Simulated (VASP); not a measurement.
A run of VASP 6.6.1:

Contents of INCAR:

```
  PREC = Accurate
  ENCUT = 600
  EDIFF = 1E-6
  ISMEAR = 0
  SIGMA = 0.1
  LREAL = F
  LASPH = T
  NELM = 200
  ALGO = Normal
  ISIF = 2
  LWAVE = F
  LCHARG = F
  ISPIN = 2
  MAGMOM = 0 0 0 1 1
  LORBIT = 11
  GGA = PE
  NBANDS = 21
  GGA_COMPAT = F
```

Contents of KPOINTS:

```
regular mesh
0
Gamma
  6 6 2
```

POSCAR

```
Mg3O2
1.0
    3.0504405127      0.0000000000      0.0000000000
   -1.5252202563      2.6417589767      0.0000000000
    0.0000000000      0.0000000000      7.4866430513
Mg O
3 2
Direct
    0.6666666667      0.3333333333      0.3300284613
    0.3333333333      0.6666666667      0.6699715387
    0.0000000000      0.0000000000      0.0000000000
    0.3333333333      0.6666666667      0.1626963017
    0.6666666667      0.3333333333      0.8373036983
```

Potentials or basis: VASP PAW PBE potentials, release 64 (Mg, O).

Run with:

```console
$ cat potpaw_PBE.64/Mg/POTCAR potpaw_PBE.64/O/POTCAR > POTCAR
$ mpirun -np 1 vasp_std > vasp.out
```

Hardware: 1 thread of Intel Xeon 8481C, on a shared host.

**Question.** Estimate the wall time of this run.

**Answer.** It took 25 s on 1 thread of Intel Xeon 8481C, on a shared host, peak memory 0.22 GiB. Counts: scf iterations 15, k points 14.
